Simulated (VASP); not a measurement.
Runs of VASP 6.6.1 on LiF. The structure is that of space group Fm-3m (No. 225), or close to it. The cells are those of the table. 

```tsv
level	potentials or basis	cell	gap on the mesh (eV)	pressure (GPa)
LDA	VASP PAW LDA potentials, release 64 (Li_sv, F)	a = 2.807 Å, angles 60.0°, 2 atoms	9.23	(c)
RPBE+D4	VASP PAW PBE potentials, release 64 (Li_sv, F)	a = 2.870 Å, angles 60.0°, 2 atoms	9.14	0.6
PBE+D4	VASP PAW PBE potentials, release 64 (Li_sv, F)	a = 2.854 Å, angles 60.0°, 2 atoms	(b)	-0.3
PBE	VASP PAW PBE potentials, release 64 (Li_sv, F)	a = 2.848 Å, angles 60.0°, 2 atoms	9.08	(a)
PBEsol+D3(BJ)	VASP PAW PBE potentials, release 64 (Li_sv, F)	a = 2.823 Å, angles 60.0°, 2 atoms	9.15	-2.6
```

Alike in all rows: task single point; no spin polarisation; k mesh 10 × 10 × 10; cutoff (eV) 750; smearing gaussian 0.05 eV.

Question: Estimate the missing entries.

Answer: (a) 1.4; (b) 9.03; (c) -4.1.

Caveats: the PAW data sets were made with another functional, which shifts forces and pressure a little (at least some runs); the cell stands under tension (at least some runs).

A k mesh can miss the band edges.

Wall times with 2 atoms in the input: LDA single point, 14 s; PBEsol+D3(BJ) single point, 15 s; PBE+D4 single point, 17 s; RPBE+D4 single point, 17 s; PBE single point, 2.3 min. They ran on one MPI rank of Intel Xeon Platinum 8375C (Ice Lake). Each time covers all that its run computed. The hosts were shared with other jobs.
